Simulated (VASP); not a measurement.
# SrTiO3 (P4/mmm) in VASP: further runs

The runs below take SrTiO3 through single point, with PBEsol.

Program: VASP 6.6.1. These are calculated values, not measurements. Logs are shortened: lines on timing, memory, paths and dates and some standing lists are left out, and cuts for length are marked.

### 1 The cell of the first run

It takes space group P4/mmm (No. 123, tetragonal). Conventional cell: a = 3.866 Å, b = 3.866 Å, c = 3.912 Å, α = 90.00°, β = 90.00°, γ = 90.00°. Sr (site symmetry 4/mmm) has 12 O at 2.73 to 2.75 Å and 8 Ti at 3.36 Å within 3.6 Å. Within 2.6 Å of O (site symmetry 4/mmm) lie 2 Ti at 1.96 Å. Within 2.6 Å of O (site symmetry mmm) lie 2 Ti at 1.93 Å. Within 2.6 Å of Ti (site symmetry 4/mmm) lie 6 O at 1.93 to 1.96 Å.

### 2 Single point, PBEsol

INCAR

```
SYSTEM = SrTiO3
PREC = Accurate
ENCUT = 600
EDIFF = 1E-6
ISMEAR = 0
SIGMA = 0.1
LREAL = .FALSE.
LASPH = .TRUE.
NELM = 120
ALGO = Normal
ISIF = 2
LWAVE = .FALSE.
LCHARG = .TRUE.
GGA = PS
LELF = .TRUE.
LVHAR = .TRUE.
NBANDS = 28
GGA_COMPAT = .FALSE.
```

KPOINTS

```
regular mesh
0
G
  6 6 6
  0 0 0
```

POSCAR

```
SrTiO3
1.0
    3.8664308105      0.0000000000      0.0000000000
    0.0000000000      3.8664308105      0.0000000000
    0.0000000000      0.0000000000      3.9115201176
Sr O Ti
1 3 1
Direct
    0.0000000000      0.0000000000      0.0000000000
    0.5000000000      0.5000000000      0.0000000000
    0.0000000000      0.5000000000      0.5000000000
    0.5000000000      0.0000000000      0.5000000000
    0.5000000000      0.5000000000      0.5000000000
```

Potentials or basis: VASP PAW PBE potentials, release 64 (Sr_sv, O, Ti_sv).

The run is started by

```
> cat potpaw_PBE.64/Sr_sv/POTCAR potpaw_PBE.64/O/POTCAR potpaw_PBE.64/Ti_sv/POTCAR > POTCAR
> mpirun -np 1 vasp_std > vasp.out
```

OUTCAR:

```text
SYSTEM = SrTiO3
   PREC = Accurate
   ENCUT = 600
   EDIFF = 1E-6
   ISMEAR = 0
   LREAL = .FALSE.
   LASPH = .TRUE.
   NELM = 120
   ISIF = 2
   GGA = PS

 ion  position               nearest neighbor table
   1  0.000  0.000  0.000-   2 2.73   2 2.73   2 2.73   2 2.73   4 2.75   3 2.75   3 2.75   3 2.75
                             4 2.75   4 2.75   4 2.75   3 2.75   5 3.36   5 3.36   5 3.36   5 3.36
   2  0.500  0.500  0.000-   5 1.96   5 1.96   1 2.73   1 2.73   1 2.73   1 2.73
   3  0.000  0.500  0.500-   5 1.93   5 1.93   1 2.75   1 2.75   1 2.75   1 2.75
   4  0.500  0.000  0.500-   5 1.93   5 1.93   1 2.75   1 2.75   1 2.75   1 2.75
   5  0.500  0.500  0.500-   3 1.93   4 1.93   4 1.93   3 1.93   2 1.96   2 1.96   1 3.36   1 3.36
                             1 3.36   1 3.36   1 3.36   1 3.36   1 3.36   1 3.36

  LATTYP: Found a simple tetragonal cell.
 ALAT       =     3.8664308105
 C/A-ratio  =     1.0116617390

  Lattice vectors:

 A1 = (   3.8664308105,   0.0000000000,   0.0000000000)
 A2 = (   0.0000000000,   3.8664308105,   0.0000000000)
 A3 = (   0.0000000000,   0.0000000000,   3.9115201176)

Analysis of symmetry for initial positions (statically):
=====================================================================
 Subroutine PRICEL returns:
 Original cell was already a primitive cell.

 Routine SETGRP: Setting up the symmetry group for a
 simple tetragonal supercell.

 Subroutine GETGRP returns: Found 16 space group operations
 (whereof 16 operations were pure point group operations)
 out of a pool of 16 trial point group operations.

The static configuration has the point symmetry D_4h.

Analysis of symmetry for dynamics (positions and initial velocities):
=====================================================================
 Subroutine PRICEL returns:
 Original cell was already a primitive cell.

 Routine SETGRP: Setting up the symmetry group for a
 simple tetragonal supercell.

 Subroutine GETGRP returns: Found 16 space group operations
 (whereof 16 operations were pure point group operations)
 out of a pool of 16 trial point group operations.

The dynamic configuration has the point symmetry D_4h.

 Subroutine INISYM returns: Found 16 space group operations
 (whereof 16 operations are pure point group operations),
 and found     1 'primitive' translations

----------------------------------------------------------------------------------------

                                     Primitive cell

  volume of cell :      58.4744

  direct lattice vectors                    reciprocal lattice vectors
     3.866430810  0.000000000  0.000000000     0.258636466  0.000000000  0.000000000
     0.000000000  3.866430810  0.000000000     0.000000000  0.258636466  0.000000000
     0.000000000  0.000000000  3.911520118     0.000000000  0.000000000  0.255655083

  length of vectors
     3.866430810  3.866430810  3.911520118     0.258636466  0.258636466  0.255655083

  position of ions in fractional coordinates (direct lattice)
     0.000000000  0.000000000  0.000000000
     0.500000000  0.500000000  0.000000000
     0.000000000  0.500000000  0.500000000
     0.500000000  0.000000000  0.500000000
     0.500000000  0.500000000  0.500000000

  ion indices of the primitive-cell ions
   primitive index   ion index
                 1           1
                 2           2
                 3           3
                 4           4
                 5           5

----------------------------------------------------------------------------------------

 KPOINTS: regular mesh

Automatic generation of k-mesh.
 Grid dimensions read from file:
 generate k-points for:    6    6    6

 Generating k-lattice:

  Cartesian coordinates                     Fractional coordinates (reciprocal lattice)
     0.043106078  0.000000000  0.000000000     0.166666667  0.000000000  0.000000000
     0.000000000  0.043106078  0.000000000     0.000000000  0.166666667  0.000000000
     0.000000000  0.000000000  0.042609180     0.000000000  0.000000000  0.166666667

  Length of vectors
     0.043106078  0.043106078  0.042609180

  Shift w.r.t. Gamma in fractional coordinates (k-lattice)
     0.000000000  0.000000000  0.000000000

 Subroutine IBZKPT returns following result:
 ===========================================

 Found     40 irreducible k-points:

 Following reciprocal coordinates:
            Coordinates               Weight
  0.000000  0.000000  0.000000      1.000000
  0.166667  0.000000  0.000000      4.000000
  0.333333  0.000000  0.000000      4.000000
  0.500000  0.000000  0.000000      2.000000
  0.166667  0.166667  0.000000      4.000000
  0.333333  0.166667  0.000000      8.000000
[... 16 lines left out ...]
  0.333333  0.000000  0.333333      8.000000
  0.500000  0.000000  0.333333      4.000000
 [... further k-points ...]
   k-points           NKPTS =     40   k-points in BZ     NKDIM =     40   number of bands    NBANDS=     28
   number of dos      NEDOS =    301   number of ions     NIONS =      5
   total plane-waves  NPLWV =  32768
   dimension x,y,z NGX =    32 NGY =   32 NGZ =   32
   dimension x,y,z NGXF=    64 NGYF=   64 NGZF=   64
   ions per type =               1   3   1
   NGX,Y,Z   is equivalent  to a cutoff of  13.76, 13.76, 13.60 a.u.
   NGXF,Y,Z  is equivalent  to a cutoff of  27.52, 27.52, 27.20 a.u.
 SYSTEM =  SrTiO3
   PREC   = accura    normal or accurate (medium, high low for compatibility)
   ISTART =      0    job   : 0-new  1-cont  2-samecut
   ICHARG =      2    charge: 1-file 2-atom 10-const
   ISPIN  =      1    spin polarized calculation?
   LNONCOLLINEAR =      F non collinear calculations
   LSORBIT =      F    spin-orbit coupling
   LASPH  =      T    aspherical Exc in radial PAW
   ENCUT  =  600.0 eV  44.10 Ry    6.64 a.u.   7.72  7.72  7.81*2*pi/ulx,y,z
   NELM   =    120;   NELMIN=  2; NELMDL= -5     # of ELM steps
   EDIFF  = 0.1E-05   stopping-criterion for ELM
   LREAL  =      F    real-space projection
   EDIFFG = 0.1E-04   stopping-criterion for IOM
   NSW    =      0    number of steps for IOM
   IBRION =     -1    ionic relax: 0-MD 1-quasi-New 2-CG
   NFREE  =      0    steps in history (QN), initial steepest desc. (CG)
   ISIF   =      2    stress and relaxation
   ISYM   =      2    0-nonsym 1-usesym 2-fastsym
   POTIM  = 0.5000    time-step for ionic-motion
   TEBEG  =    0.0;   TEEND  =   0.0 temperature during run
   PSTRESS=    0.0 pullay stress
   NELECT =      40.0000    total number of electrons
   NUPDOWN=      -1.0000    fix difference up-down
   EMIN   =  10.00;   EMAX   =-10.00  energy-range for DOS
   EFERMI =   0.00;   METHOD = LEGACY
   ISMEAR =     0;   SIGMA  =   0.10  broadening in eV -4-tet -1-fermi 0-gaus
   EFERMI_NEDOS =   21; number of points for ismear=-14 and -15
   IALGO  =     38    algorithm
   IMIX   =      4    mixing-type and parameters
     AMIX     =   0.40;   BMIX     =  1.00
     AMIX_MAG =   1.60;   BMIX_MAG =  1.00
  volume/ion in A,a.u.               =      11.69        78.92
  Fermi-wavevector in a.u.,A,eV,Ry     =   1.442468  2.725869 28.309826  2.080714
  Thomas-Fermi vector in A             =   2.560985
   LORBIT       =      0    0 simple, 1 ext, 2 COOP (PROOUT), +10 PAW based schemes
   GGA     = PS    functional components
   LHFCALC =     F    Hartree Fock is set to
   AEXX    =    0.0000 exact exchange contribution
   IVDW    =     0    specifies the selected vdW correction
   LEPSILON=     F    determine dielectric tensor
   LRPA    =     F    only Hartree local field effects (RPA)
 non-spin polarized calculation
 Gauss-broadening in eV      SIGMA  =   0.10
  energy-cutoff  :      600.00
  volume of cell :       58.47
 maximum number of plane-waves:      1972
 NGX is ok and might be reduce to    32
   NGX = 15   NGY = 15   NGZ = 15

 number of electron      39.9999987 magnetization

 Free energy of the ion-electron system (eV)
  ---------------------------------------------------
  ext. energy  EPLUGINS =         0.00000000
  ---------------------------------------------------
  free energy    TOTEN  =       -42.01233461 eV

  energy without entropy =      -42.01233461  energy(sigma->0) =      -42.01233461

 E-fermi :   4.8190     XC(G=0): -11.6366

 val. band max:        4.1944853416   @ k =   0.5000   0.5000   0.5000
 cond. band min:       6.0002131347   @ k =   0.0000   0.0000   0.0000
 fundamental gap:      1.8057277930
 Fermi energy:         4.8190121491

 k-point     1 :       0.0000    0.0000    0.0000
  band No.  band energies     occupation
      1     -51.9514      2.00000
      2     -28.4156      2.00000
      3     -28.3306      2.00000
      4     -28.3306      2.00000
      5     -28.3188      2.00000
      6     -13.2539      2.00000
[... 20 lines left out ...]
     27       9.5240      0.00000
     28      10.3593      0.00000

 k-point     2 :       0.1667    0.0000    0.0000
  band No.  band energies     occupation
      1     -51.9510      2.00000
      2     -28.4496      2.00000
      3     -28.3297      2.00000
      4     -28.3179      2.00000
      5     -28.3105      2.00000
      6     -13.2672      2.00000
[... 20 lines left out ...]
     27      10.0199      0.00000
     28      11.0328      0.00000

 k-point     3 :       0.3333    0.0000    0.0000
  band No.  band energies     occupation
      1     -51.9500      2.00000
      2     -28.5032      2.00000
      3     -28.3280      2.00000
      4     -28.3161      2.00000
      5     -28.2842      2.00000
      6     -13.3967      2.00000
[... 20 lines left out ...]
     27      11.0454      0.00000
     28      12.2883      0.00000

 k-point     4 :       0.5000    0.0000    0.0000
  band No.  band energies     occupation
      1     -51.9496      2.00000
      2     -28.5272      2.00000
      3     -28.3271      2.00000
      4     -28.3152      2.00000
      5     -28.2736      2.00000
      6     -13.4844      2.00000
[... 578 lines left out ...]
     27      11.4433      0.00000
     28      12.4870      0.00000

 k-point    23 :       0.3333    0.0000    0.3333
  band No.  band energies     occupation
      1     -51.9489      2.00000
      2     -28.4585      2.00000
      3     -28.3815      2.00000
      4     -28.3258      2.00000
      5     -28.3013      2.00000
      6     -13.0408      2.00000
[... 20 lines left out ...]
     27      12.4860      0.00000
     28      12.6092      0.00000

 k-point    24 :       0.5000    0.0000    0.3333
  band No.  band energies     occupation
      1     -51.9484      2.00000
      2     -28.4588      2.00000
      3     -28.3705      2.00000
      4     -28.3263      2.00000
      5     -28.3249      2.00000
      6     -12.9524      2.00000
[... 20 lines left out ...]
     27      12.4162      0.00000
     28      13.3231      0.00000

 [... further k-points ...]

------------------------ aborting loop because EDIFF is reached ----------------------------------------

  FORCE on cell =-STRESS in cart. coord.  units (eV):
  Direction    XX          YY          ZZ          XY          YZ          ZX
  --------------------------------------------------------------------------------------
  -------------------------------------------------------------------------------------
  Total        1.0783648      1.0783648      0.0043261      0.0000000     -0.0000000      0.0000000
  in kB       29.5467859     29.5467859      0.1185345      0.0000000     -0.0000000      0.0000000
  external PRESSURE =      19.7373688 kB  Pullay stress =       0.0000000 kB

 VOLUME and BASIS-vectors are now :
 -----------------------------------------------------------------------------
  energy-cutoff  :      600.00
  volume of cell :       58.47
      direct lattice vectors                 reciprocal lattice vectors
     3.866430810  0.000000000  0.000000000     0.258636466  0.000000000  0.000000000
     0.000000000  3.866430810  0.000000000     0.000000000  0.258636466  0.000000000
     0.000000000  0.000000000  3.911520118     0.000000000  0.000000000  0.255655083

 POSITION                                       TOTAL-FORCE (eV/Angst)
 -----------------------------------------------------------------------------------
      0.00000      0.00000      0.00000         0.000000      0.000000      0.000000
      1.93322      1.93322      0.00000         0.000000      0.000000      0.000000
      0.00000      1.93322      1.95576         0.000000      0.000000      0.000000
      1.93322      0.00000      1.95576         0.000000      0.000000      0.000000
      1.93322      1.93322      1.95576         0.000000      0.000000      0.000000
 -----------------------------------------------------------------------------------
    total drift:                                0.000000     -0.000000     -0.000000

  FREE ENERGIE OF THE ION-ELECTRON SYSTEM (eV)
  ---------------------------------------------------
  free  energy   TOTEN  =       -42.0123346062 eV

  energy  without entropy=      -42.0123346062  energy(sigma->0) =      -42.01233461
```

It took 49 s on 1 thread of Intel Xeon (Emerald Rapids), shared host; peak memory 0.23 GiB.

Results:

```yaml
Free_energy: -42.0123 eV
Pressure: 2.0 GPa
Band_gap_on_the_k_mesh: 1.81 eV (least direct gap 2.17 eV)
```

Caveat: the PAW data sets were made with another functional, which shifts forces and pressure a little. A k mesh can miss the band edges.

### 3 Single point, PBEsol

INCAR

```
SYSTEM = SrTiO3
  PREC = Accurate
  ENCUT = 600
  EDIFF = 1E-6
  ISMEAR = 0
  SIGMA = 0.02
  LREAL = .False.
  LASPH = .True.
  NELM = 120
  ALGO = Normal
  ISIF = 2
  LWAVE = .False.
  LCHARG = .False.
  GGA = PS
  NBANDS = 28
  GGA_COMPAT = .False.
```

KPOINTS

```
regular mesh
0
Gamma
  8 8 8
  0 0 0
```

POSCAR, as its differences from that of step 2:

```diff
@@ -4,3 +4,3 @@
     0.0000000000      3.8664308105      0.0000000000
-    0.0000000000      0.0000000000      3.9115201176
+    0.0000000000      0.0000000000      3.9066087359
 Sr O Ti
```

Potentials or basis: VASP PAW PBE potentials, release 64 (Sr_sv, O, Ti_sv).

The run is started by

```
> cat potpaw_PBE.64/Sr_sv/POTCAR potpaw_PBE.64/O/POTCAR potpaw_PBE.64/Ti_sv/POTCAR > POTCAR
> mpirun -np 1 vasp_std > vasp.out
```

OUTCAR:

```text
SYSTEM = SrTiO3
   PREC = Accurate
   ENCUT = 600
   EDIFF = 1E-6
   ISMEAR = 0
   LREAL = .False.
   LASPH = .True.
   NELM = 120
   ISIF = 2
   GGA = PS

 ion  position               nearest neighbor table
   1  0.000  0.000  0.000-   2 2.73   2 2.73   2 2.73   2 2.73   4 2.75   3 2.75   3 2.75   3 2.75
                             4 2.75   4 2.75   4 2.75   3 2.75   5 3.36   5 3.36   5 3.36   5 3.36
   2  0.500  0.500  0.000-   5 1.95   5 1.95   1 2.73   1 2.73   1 2.73   1 2.73
   3  0.000  0.500  0.500-   5 1.93   5 1.93   1 2.75   1 2.75   1 2.75   1 2.75
   4  0.500  0.000  0.500-   5 1.93   5 1.93   1 2.75   1 2.75   1 2.75   1 2.75
[... 953 lines left out ...]
  Total        1.1268081      1.1268081      0.1636095      0.0000000     -0.0000000      0.0000000
  in kB       30.9129275     30.9129275      4.4884725      0.0000000     -0.0000000      0.0000000
  external PRESSURE =      22.1047759 kB  Pullay stress =       0.0000000 kB

 VOLUME and BASIS-vectors are now :
 -----------------------------------------------------------------------------
  energy-cutoff  :      600.00
  volume of cell :       58.40
      direct lattice vectors                 reciprocal lattice vectors
     3.866430810  0.000000000  0.000000000     0.258636466  0.000000000  0.000000000
     0.000000000  3.866430810  0.000000000     0.000000000  0.258636466  0.000000000
     0.000000000  0.000000000  3.906608736     0.000000000  0.000000000  0.255976492

 POSITION                                       TOTAL-FORCE (eV/Angst)
 -----------------------------------------------------------------------------------
      0.00000      0.00000      0.00000         0.000000      0.000000      0.000000
      1.93322      1.93322      0.00000         0.000000      0.000000      0.000000
      0.00000      1.93322      1.95330         0.000000      0.000000      0.000000
      1.93322      0.00000      1.95330         0.000000      0.000000      0.000000
      1.93322      1.93322      1.95330         0.000000      0.000000      0.000000
 -----------------------------------------------------------------------------------
    total drift:                                0.000000     -0.000000     -0.000000

  FREE ENERGIE OF THE ION-ELECTRON SYSTEM (eV)
  ---------------------------------------------------
  free  energy   TOTEN  =       -42.0127756739 eV

  energy  without entropy=      -42.0127756739  energy(sigma->0) =      -42.01277567
```

OSZICAR:

```text
N       E                     dE             d eps       ncg     rms          rms(c)
DAV:   1     0.460140049658E+03    0.46014E+03   -0.23176E+04  4200   0.177E+03
DAV:   2    -0.220552280555E+01   -0.46235E+03   -0.44213E+03  4708   0.468E+02
DAV:   3    -0.490411044154E+02   -0.46836E+02   -0.46122E+02  5724   0.142E+02
DAV:   4    -0.515040541715E+02   -0.24629E+01   -0.24571E+01  6416   0.275E+01
DAV:   5    -0.515657866971E+02   -0.61733E-01   -0.61712E-01  5748   0.388E+00    0.276E+01
DAV:   6    -0.420866918902E+02    0.94791E+01   -0.48392E+01  5900   0.641E+01    0.157E+01
DAV:   7    -0.420962041665E+02   -0.95123E-02   -0.68884E+00  5560   0.196E+01    0.115E+01
DAV:   8    -0.421434014536E+02   -0.47197E-01   -0.17225E+00  5012   0.140E+01    0.350E+00
DAV:   9    -0.420215871361E+02    0.12181E+00   -0.44211E-01  5000   0.699E+00    0.113E+00
DAV:  10    -0.420193886786E+02    0.21985E-02   -0.95081E-02  5296   0.202E+00    0.789E-01
DAV:  11    -0.420127862470E+02    0.66024E-02   -0.26502E-02  6176   0.166E+00    0.152E-01
DAV:  12    -0.420127791671E+02    0.70799E-05   -0.19141E-03  4984   0.499E-01    0.101E-01
DAV:  13    -0.420127902964E+02   -0.11129E-04   -0.61672E-04  6024   0.203E-01    0.561E-02
DAV:  14    -0.420127820519E+02    0.82445E-05   -0.38867E-05  5104   0.522E-02    0.288E-02
DAV:  15    -0.420127758886E+02    0.61633E-05   -0.18145E-05  6060   0.383E-02    0.139E-02
DAV:  16    -0.420127756739E+02    0.21472E-06   -0.91483E-06  4884   0.246E-02
   1 F= -.42012776E+02 E0= -.42012776E+02  d E =-.151856E-47
```

Run time: 77 s. Hardware: 1 thread of Intel Xeon (Emerald Rapids), shared host; peak memory 0.28 GiB.

What came out:

- Free energy: -42.0128 eV
- Pressure: 2.2 GPa
- Band gap on the k mesh: 1.81 eV (least direct gap 2.17 eV)

Caveat: the PAW data sets were made with another functional, which shifts forces and pressure a little.

(Continued in part 2 of 2.)
